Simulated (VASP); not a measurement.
# AgBr (Fm-3m) in VASP: settings compared

Aim: see how the results for AgBr move with the level of theory and the settings. Levels: PBEsol+D4, BLYP+D4, PBE+U. Tasks: single point.

Program: VASP 6.6.1. These are calculated values, not measurements. Logs are shortened: lines on timing, memory, paths and dates and some standing lists are left out, and cuts for length are marked.

## Step 1: The cell of the first run

The structure is cubic, space group Fm-3m (No. 225). The conventional cell has a = 5.816 Å, b = 5.816 Å, c = 5.816 Å, α = 90.00°, β = 90.00°, γ = 90.00°. Ag (site symmetry m-3m) has 6 Br at 2.91 Å within 3.8 Å. Within 3.8 Å of Br (site symmetry m-3m) lie 6 Ag at 2.91 Å.

## Step 2: Single point, PBEsol+D4

The input, INCAR:

```
SYSTEM = AgBr
PREC = Accurate ; ENCUT = 500
EDIFF = 1E-6 ; ISMEAR = -1
SIGMA = 0.05 ; LREAL = .False.
LASPH = .True. ; NELM = 120
ALGO = Normal ; ISIF = 2
LWAVE = .False. ; LCHARG = .False.
GGA = PS ; IVDW = 13
NBANDS = 16 ; GGA_COMPAT = .False.
```

The input, KPOINTS:

```
regular mesh
0
Gamma
  8 8 8
  0 0 0
```

The input, POSCAR:

```
AgBr
1.0
    0.0000000000      2.9079194629      2.9079194629
    2.9079194629      0.0000000000      2.9079194629
    2.9079194629      2.9079194629      0.0000000000
Ag Br
1 1
Direct
    0.0000000000      0.0000000000      0.0000000000
    0.5000000000      0.5000000000      0.5000000000
```

Potentials or basis: VASP PAW PBE potentials, release 64 (Ag, Br).

The run is started by

```sh
cat potpaw_PBE.64/Ag/POTCAR potpaw_PBE.64/Br/POTCAR > POTCAR
mpirun -np 1 vasp_std > vasp.out
```

OUTCAR:

```text
SYSTEM = AgBr
   PREC = Accurate
   ENCUT = 500
   EDIFF = 1E-6
   ISMEAR = -1
   LREAL = .False.
   LASPH = .True.
   NELM = 120
   ISIF = 2
   GGA = PS
   IVDW = 13

 ion  position               nearest neighbor table
   1  0.000  0.000  0.000-   2 2.91   2 2.91   2 2.91   2 2.91   2 2.91   2 2.91
   2  0.500  0.500  0.500-   1 2.91   1 2.91   1 2.91   1 2.91   1 2.91   1 2.91

  LATTYP: Found a face centered cubic cell.
 ALAT       =     5.8158389258

  Lattice vectors:

 A1 = (   0.0000000000,   2.9079194629,   2.9079194629)
 A2 = (   2.9079194629,   0.0000000000,   2.9079194629)
 A3 = (   2.9079194629,   2.9079194629,   0.0000000000)

Analysis of symmetry for initial positions (statically):
=====================================================================
 Subroutine PRICEL returns:
 Original cell was already a primitive cell.

 Routine SETGRP: Setting up the symmetry group for a
 face centered cubic supercell.

 Subroutine GETGRP returns: Found 48 space group operations
 (whereof 48 operations were pure point group operations)
 out of a pool of 48 trial point group operations.

The static configuration has the point symmetry O_h .

Analysis of symmetry for dynamics (positions and initial velocities):
=====================================================================
 Subroutine PRICEL returns:
 Original cell was already a primitive cell.

 Routine SETGRP: Setting up the symmetry group for a
 face centered cubic supercell.

 Subroutine GETGRP returns: Found 48 space group operations
 (whereof 48 operations were pure point group operations)
 out of a pool of 48 trial point group operations.

The dynamic configuration has the point symmetry O_h .

 Subroutine INISYM returns: Found 48 space group operations
 (whereof 48 operations are pure point group operations),
 and found     1 'primitive' translations

----------------------------------------------------------------------------------------

                                     Primitive cell

  volume of cell :      49.1787

  direct lattice vectors                    reciprocal lattice vectors
     0.000000000  2.907919463  2.907919463    -0.171944239  0.171944239  0.171944239
     2.907919463  0.000000000  2.907919463     0.171944239 -0.171944239  0.171944239
     2.907919463  2.907919463  0.000000000     0.171944239  0.171944239 -0.171944239

  length of vectors
     4.112419143  4.112419143  4.112419143     0.297816159  0.297816159  0.297816159

  position of ions in fractional coordinates (direct lattice)
     0.000000000  0.000000000  0.000000000
     0.500000000  0.500000000  0.500000000

  ion indices of the primitive-cell ions
   primitive index   ion index
                 1           1
                 2           2

----------------------------------------------------------------------------------------

 KPOINTS: regular mesh

Automatic generation of k-mesh.
 Grid dimensions read from file:
 generate k-points for:    8    8    8

 Generating k-lattice:

  Cartesian coordinates                     Fractional coordinates (reciprocal lattice)
    -0.021493030  0.021493030  0.021493030     0.125000000  0.000000000  0.000000000
     0.021493030 -0.021493030  0.021493030     0.000000000  0.125000000  0.000000000
     0.021493030  0.021493030 -0.021493030     0.000000000  0.000000000  0.125000000

  Length of vectors
     0.037227020  0.037227020  0.037227020

  Shift w.r.t. Gamma in fractional coordinates (k-lattice)
     0.000000000  0.000000000  0.000000000

 Subroutine IBZKPT returns following result:
 ===========================================

 Found     29 irreducible k-points:

 Following reciprocal coordinates:
            Coordinates               Weight
  0.000000  0.000000  0.000000      1.000000
  0.125000  0.000000  0.000000      8.000000
  0.250000  0.000000  0.000000      8.000000
  0.375000  0.000000  0.000000      8.000000
  0.500000  0.000000  0.000000      4.000000
  0.125000  0.125000  0.000000      6.000000
[... 16 lines left out ...]
  0.500000  0.250000  0.125000     48.000000
 -0.375000  0.250000  0.125000     24.000000
 [... further k-points ...]
   k-points           NKPTS =     29   k-points in BZ     NKDIM =     29   number of bands    NBANDS=     16
   number of dos      NEDOS =    301   number of ions     NIONS =      2
   total plane-waves  NPLWV =  27000
   dimension x,y,z NGX =    30 NGY =   30 NGZ =   30
   dimension x,y,z NGXF=    60 NGYF=   60 NGZF=   60
   ions per type =               1   1
   NGX,Y,Z   is equivalent  to a cutoff of  12.13, 12.13, 12.13 a.u.
   NGXF,Y,Z  is equivalent  to a cutoff of  24.26, 24.26, 24.26 a.u.
 SYSTEM =  AgBr
   PREC   = accura    normal or accurate (medium, high low for compatibility)
   ISTART =      0    job   : 0-new  1-cont  2-samecut
   ICHARG =      2    charge: 1-file 2-atom 10-const
   ISPIN  =      1    spin polarized calculation?
   LNONCOLLINEAR =      F non collinear calculations
   LSORBIT =      F    spin-orbit coupling
   LASPH  =      T    aspherical Exc in radial PAW
   ENCUT  =  500.0 eV  36.75 Ry    6.06 a.u.   7.50  7.50  7.50*2*pi/ulx,y,z
   NELM   =    120;   NELMIN=  2; NELMDL= -5     # of ELM steps
   EDIFF  = 0.1E-05   stopping-criterion for ELM
   LREAL  =      F    real-space projection
   EDIFFG = 0.1E-04   stopping-criterion for IOM
   NSW    =      0    number of steps for IOM
   IBRION =     -1    ionic relax: 0-MD 1-quasi-New 2-CG
   NFREE  =      0    steps in history (QN), initial steepest desc. (CG)
   ISIF   =      2    stress and relaxation
   ISYM   =      2    0-nonsym 1-usesym 2-fastsym
   POTIM  = 0.5000    time-step for ionic-motion
   TEBEG  =    0.0;   TEEND  =   0.0 temperature during run
   PSTRESS=    0.0 pullay stress
   NELECT =      18.0000    total number of electrons
   NUPDOWN=      -1.0000    fix difference up-down
   EMIN   =  10.00;   EMAX   =-10.00  energy-range for DOS
   EFERMI =   0.00;   METHOD = LEGACY
   ISMEAR =    -1;   SIGMA  =   0.05  broadening in eV -4-tet -1-fermi 0-gaus
   EFERMI_NEDOS =   21; number of points for ismear=-14 and -15
   IALGO  =     38    algorithm
   IMIX   =      4    mixing-type and parameters
     AMIX     =   0.40;   BMIX     =  1.00
     AMIX_MAG =   1.60;   BMIX_MAG =  1.00
  volume/ion in A,a.u.               =      24.59       165.94
  Fermi-wavevector in a.u.,A,eV,Ry     =   1.171044  2.212953 18.658275  1.371345
  Thomas-Fermi vector in A             =   2.307494
   LORBIT       =      0    0 simple, 1 ext, 2 COOP (PROOUT), +10 PAW based schemes
   GGA     = PS    functional components
   LHFCALC =     F    Hartree Fock is set to
   AEXX    =    0.0000 exact exchange contribution
   IVDW    =    13    specifies the selected vdW correction
   LEPSILON=     F    determine dielectric tensor
   LRPA    =     F    only Hartree local field effects (RPA)
 non-spin polarized calculation
  energy-cutoff  :      500.00
  volume of cell :       49.18
 maximum number of plane-waves:      1283
 NGX is ok and might be reduce to    30

 number of electron      18.0000003 magnetization

 Free energy of the ion-electron system (eV)
  ---------------------------------------------------
  ext. energy  EPLUGINS =         0.00000000
  ---------------------------------------------------
  free energy    TOTEN  =        -5.66074243 eV

  energy without entropy =       -5.66067727  energy(sigma->0) =       -5.66070985

 E-fermi :   3.3605     XC(G=0):  -9.8895

 val. band max:        3.0272422768   @ k =   0.5000   0.0000   0.0000
 cond. band min:       3.5427922409   @ k =   0.0000   0.0000   0.0000
 fundamental gap:      0.5155499642
 Fermi energy:         3.3605011949

 k-point     1 :       0.0000    0.0000    0.0000
  band No.  band energies     occupation
      1     -11.8371      2.00000
      2       0.3680      2.00000
      3       0.3680      2.00000
      4       0.3697      2.00000
      5       0.3697      2.00000
      6       0.3697      2.00000
[... 8 lines left out ...]
     15      14.5199      0.00000
     16      14.5199      0.00000

 k-point     2 :       0.1250    0.0000    0.0000
  band No.  band energies     occupation
      1     -11.7820      2.00000
      2      -0.0041      2.00000
      3      -0.0041      2.00000
      4       0.0354      2.00000
      5       0.4094      2.00000
      6       0.4094      2.00000
[... 8 lines left out ...]
     15      13.7949      0.00000
     16      14.0972      0.00000

 k-point     3 :       0.2500    0.0000    0.0000
  band No.  band energies     occupation
      1     -11.6435      2.00000
      2      -0.9311      2.00000
      3      -0.4915      2.00000
      4      -0.4915      2.00000
      5       0.5083      2.00000
      6       0.5083      2.00000
[... 8 lines left out ...]
     15      14.2636      0.00000
     16      14.2636      0.00000

 k-point     4 :       0.3750    0.0000    0.0000
  band No.  band energies     occupation
      1     -11.4964      2.00000
      2      -1.7100      2.00000
      3      -0.8193      2.00000
      4      -0.8193      2.00000
      5       0.6106      2.00000
      6       0.6106      2.00000
[... 8 lines left out ...]
     15      15.3206      0.00000
     16      15.3206      0.00000
[... 324 lines left out ...]
 k-point    22 :       0.3750    0.2500    0.1250
  band No.  band energies     occupation
      1     -11.5561      2.00000
      2      -1.3085      2.00000
      3      -0.5497      2.00000
      4      -0.1880      2.00000
      5       0.4631      2.00000
      6       0.5884      2.00000
[... 8 lines left out ...]
     15      16.2969      0.00000
     16      16.7540      0.00000

 k-point    23 :       0.5000    0.2500    0.1250
  band No.  band energies     occupation
      1     -11.4489      2.00000
      2      -1.5157      2.00000
      3      -0.8191      2.00000
      4      -0.5564      2.00000
      5       0.5475      2.00000
      6       0.6577      2.00000
[... 8 lines left out ...]
     15      16.5824      0.00000
     16      16.7947      0.00000

 k-point    24 :      -0.3750    0.2500    0.1250
  band No.  band energies     occupation
      1     -11.4032      2.00000
      2      -1.5804      2.00000
      3      -0.8475      2.00000
      4      -0.8189      2.00000
      5       0.6069      2.00000
      6       0.6613      2.00000
[... 8 lines left out ...]
     15      15.3858      0.00000
     16      17.1470      0.00000

 [... further k-points ...]

------------------------ aborting loop because EDIFF is reached ----------------------------------------

  DFT-D4 for vdW energy calculation

  Edisp (eV):   -0.41044

  FORCE on cell =-STRESS in cart. coord.  units (eV):
  Direction    XX          YY          ZZ          XY          YZ          ZX
  --------------------------------------------------------------------------------------
  -------------------------------------------------------------------------------------
  Total      -1.36810    -1.36810    -1.36810    -0.00000     0.00000     0.00000
  in kB     -44.57073   -44.57073   -44.57073    -0.00000     0.00000     0.00000
  external pressure =      -44.57 kB  Pullay stress =        0.00 kB

 VOLUME and BASIS-vectors are now :
 -----------------------------------------------------------------------------
  energy-cutoff  :      500.00
  volume of cell :       49.18
      direct lattice vectors                 reciprocal lattice vectors
     0.000000000  2.907919463  2.907919463    -0.171944239  0.171944239  0.171944239
     2.907919463  0.000000000  2.907919463     0.171944239 -0.171944239  0.171944239
     2.907919463  2.907919463  0.000000000     0.171944239  0.171944239 -0.171944239

 POSITION                                       TOTAL-FORCE (eV/Angst)
 -----------------------------------------------------------------------------------
      0.00000      0.00000      0.00000         0.000000      0.000000      0.000000
      2.90792      2.90792      2.90792        -0.000000     -0.000000     -0.000000
 -----------------------------------------------------------------------------------
    total drift:                               -0.000000      0.000000      0.000000

  FREE ENERGIE OF THE ION-ELECTRON SYSTEM (eV)
  ---------------------------------------------------
  free  energy   TOTEN  =        -6.0711866031 eV

  energy  without entropy=       -6.0711214504  energy(sigma->0) =       -6.07115403
```

It took 32 s on 1 thread of Intel Xeon 8259CL, shared host; peak memory 0.18 GiB.

What came out:

| Item | Value |
| --- | --- |
| Free energy | -6.0712 eV |
| Pressure | -4.5 GPa |
| Band gap on the k mesh | 0.52 eV (least direct gap 2.33 eV) |
| Dispersion energy per atom | -0.205 eV |

Levels at points of the mesh, in eV from the valence-band top:
```
           k point  band 5  band 6  band 7  band 8  band 9  band 10  band 11  band 12  band 13  band 14
(0.00, 0.00, 0.00)   -2.66   -2.66   -1.81   -1.81   -1.81     0.52     9.82     9.82     9.82    10.97
(0.50, 0.00, 0.00)   -2.37   -2.37   -2.05    0.00    0.00     3.66     6.28     6.71     6.71    11.93
(0.50, 0.50, 0.00)   -2.67   -2.51   -2.28   -2.28   -2.21     1.55     6.97     8.75    10.72    10.72
```

Caveat: the cell stands under tension; semilocal functionals underestimate gaps, and a narrow one can read as zero; the PAW data sets were made with another functional, which shifts forces and pressure a little. A hybrid or GW would open this gap; PBEsol tends to underestimate it.

## Step 3: Single point, BLYP+D4

The input, INCAR:

```
  PREC = Accurate
  ENCUT = 500
  EDIFF = 1E-6
  ISMEAR = -1
  SIGMA = 0.05
  LREAL = F
  LASPH = T
  NELM = 120
  ALGO = Normal
  ISIF = 2
  LWAVE = F
  LCHARG = F
  GGA = B5
  ALDAX = 1.0
  AGGAX = 1.0
  AGGAC = 1.0
  ALDAC = 0.0
  IVDW = 13
  VDW_S6 = 1.0
  VDW_S8 = 2.34076671
  VDW_A1 = 0.44488865
  VDW_A2 = 4.0933009
  NBANDS = 16
  GGA_COMPAT = F
```

The input, KPOINTS:

```
regular mesh
0
Gamma
  8 8 8
```

POSCAR is that of step 2.

Potentials or basis: VASP PAW PBE potentials, release 64 (Ag, Br).

The run is started by

```sh
cat potpaw_PBE.64/Ag/POTCAR potpaw_PBE.64/Br/POTCAR > POTCAR
mpirun -np 1 vasp_std > vasp.out
```

OUTCAR:

```text
PREC = Accurate
   ENCUT = 500
   EDIFF = 1E-6
   ISMEAR = -1
   LREAL = F
   LASPH = T
   NELM = 120
   ISIF = 2
   GGA = B5
   IVDW = 13

 ion  position               nearest neighbor table
   1  0.000  0.000  0.000-   2 2.91   2 2.91   2 2.91   2 2.91   2 2.91   2 2.91
   2  0.500  0.500  0.500-   1 2.91   1 2.91   1 2.91   1 2.91   1 2.91   1 2.91

  LATTYP: Found a face centered cubic cell.
 ALAT       =     5.8158389258

  Lattice vectors:

 A1 = (   0.0000000000,   2.9079194629,   2.9079194629)
 A2 = (   2.9079194629,   0.0000000000,   2.9079194629)
 A3 = (   2.9079194629,   2.9079194629,   0.0000000000)

Analysis of symmetry for initial positions (statically):
=====================================================================
 Subroutine PRICEL returns:
 Original cell was already a primitive cell.

 Routine SETGRP: Setting up the symmetry group for a
 face centered cubic supercell.

 Subroutine GETGRP returns: Found 48 space group operations
 (whereof 48 operations were pure point group operations)
 out of a pool of 48 trial point group operations.

The static configuration has the point symmetry O_h .

Analysis of symmetry for dynamics (positions and initial velocities):
[... 160 lines left out ...]

 val. band max:        3.5096150724   @ k =   0.5000   0.0000   0.0000
 cond. band min:       4.2576836048   @ k =   0.0000   0.0000   0.0000
 fundamental gap:      0.7480685324
 Fermi energy:         3.9591815401

 k-point     1 :       0.0000    0.0000    0.0000
  band No.  band energies     occupation
      1     -11.2920      2.00000
      2       0.8411      2.00000
      3       0.8411      2.00000
      4       0.8414      2.00000
      5       0.8414      2.00000
      6       0.8414      2.00000
[... 433 lines left out ...]
      3      -0.3039      2.00000
      4      -0.2993      2.00000
      5       1.0691      2.00000
      6       1.1190      2.00000
[... 8 lines left out ...]
     15      16.0899      0.00000
     16      17.8188      0.00000

 [... further k-points ...]

------------------------ aborting loop because EDIFF is reached ----------------------------------------

  DFT-D4 for vdW energy calculation

  Edisp (eV):   -1.37617

  FORCE on cell =-STRESS in cart. coord.  units (eV):
  Direction    XX          YY          ZZ          XY          YZ          ZX
  --------------------------------------------------------------------------------------
  -------------------------------------------------------------------------------------
  Total      -0.17473    -0.17473    -0.17473    -0.00000    -0.00000     0.00000
  in kB      -5.69233    -5.69233    -5.69233    -0.00000    -0.00000     0.00000
  external pressure =       -5.69 kB  Pullay stress =        0.00 kB

 VOLUME and BASIS-vectors are now :
 -----------------------------------------------------------------------------
  energy-cutoff  :      500.00
  volume of cell :       49.18
      direct lattice vectors                 reciprocal lattice vectors
     0.000000000  2.907919463  2.907919463    -0.171944239  0.171944239  0.171944239
     2.907919463  0.000000000  2.907919463     0.171944239 -0.171944239  0.171944239
     2.907919463  2.907919463  0.000000000     0.171944239  0.171944239 -0.171944239

 POSITION                                       TOTAL-FORCE (eV/Angst)
 -----------------------------------------------------------------------------------
      0.00000      0.00000      0.00000        -0.000000      0.000000      0.000000
      2.90792      2.90792      2.90792         0.000000     -0.000000     -0.000000
 -----------------------------------------------------------------------------------
    total drift:                               -0.000000      0.000000      0.000000

  FREE ENERGIE OF THE ION-ELECTRON SYSTEM (eV)
  ---------------------------------------------------
  free  energy   TOTEN  =        -5.5889383550 eV

  energy  without entropy=       -5.5889295234  energy(sigma->0) =       -5.58893394
```

Wall time 41 s (1 thread of Intel Xeon 8259CL, shared host); peak memory 0.18 GiB.

What came out:

```yaml
Free_energy: -5.5889 eV
Pressure: -0.6 GPa
Band_gap_on_the_k_mesh: 0.75 eV (least direct gap 2.51 eV)
Dispersion_energy_per_atom: -0.688 eV
```

Caveat: semilocal functionals underestimate gaps, and a narrow one can read as zero; the PAW data sets were made with another functional, which shifts forces and pressure a little. A k mesh can miss the band edges.

## Step 4: Single point, PBEsol+D4

This run uses another cell than the first one, of 25.06 Å³/atom.

The input, INCAR:

```
ALGO = Normal ; EDIFF = 1E-6
ENCUT = 500 ; GGA = PS
GGA_COMPAT = F ; ISIF = 2
ISMEAR = -1 ; IVDW = 13
LASPH = T ; LCHARG = F
LREAL = F ; LWAVE = F
NBANDS = 16 ; NELM = 120
PREC = Accurate ; SIGMA = 0.05
```

The input, KPOINTS:

```
k-points
0
Gamma
  8 8 8
```

The input, POSCAR:

```
AgBr
1.0
    0.0000000000      2.9264417423      2.9264417423
    2.9264417423      0.0000000000      2.9264417423
    2.9264417423      2.9264417423      0.0000000000
Ag Br
1 1
Direct
    0.0000000000      0.0000000000      0.0000000000
    0.5000000000      0.5000000000      0.5000000000
```

The run is started by

```sh
cat potpaw_PBE.64/Ag/POTCAR potpaw_PBE.64/Br/POTCAR > POTCAR
mpirun -np 1 vasp_std > vasp.out
```

Wall time 30 s (1 thread of Intel Xeon 8259CL, shared host); peak memory 0.18 GiB.

The run converged. Its results:

```
Free energy                : -6.0433 eV
Pressure                   : -5.0 GPa
Band gap on the k mesh     : 0.52 eV (least direct gap 2.27 eV)
Dispersion energy per atom : -0.202 eV
```

Levels at points of the mesh, in eV from the valence-band top:
| k point | band 6 | band 7 | band 8 | band 9 | band 10 | band 11 | band 12 | band 13 |
| --- | --- | --- | --- | --- | --- | --- | --- | --- |
| (0.00, 0.00, 0.00) | -2.58 | -1.74 | -1.74 | -1.74 | 0.52 | 9.82 | 9.82 | 9.82 |
| (0.50, 0.00, 0.00) | -2.31 | -2.00 | 0.00 | 0.00 | 3.71 | 6.17 | 6.74 | 6.74 |
| (0.50, 0.50, 0.00) | -2.44 | -2.22 | -2.22 | -2.16 | 1.59 | 7.00 | 8.67 | 10.63 |

Caveat: the cell stands under tension; semilocal functionals underestimate gaps, and a narrow one can read as zero; the PAW data sets were made with another functional, which shifts forces and pressure a little. A k mesh can miss the band edges.

(Continued in part 2 of 2.)
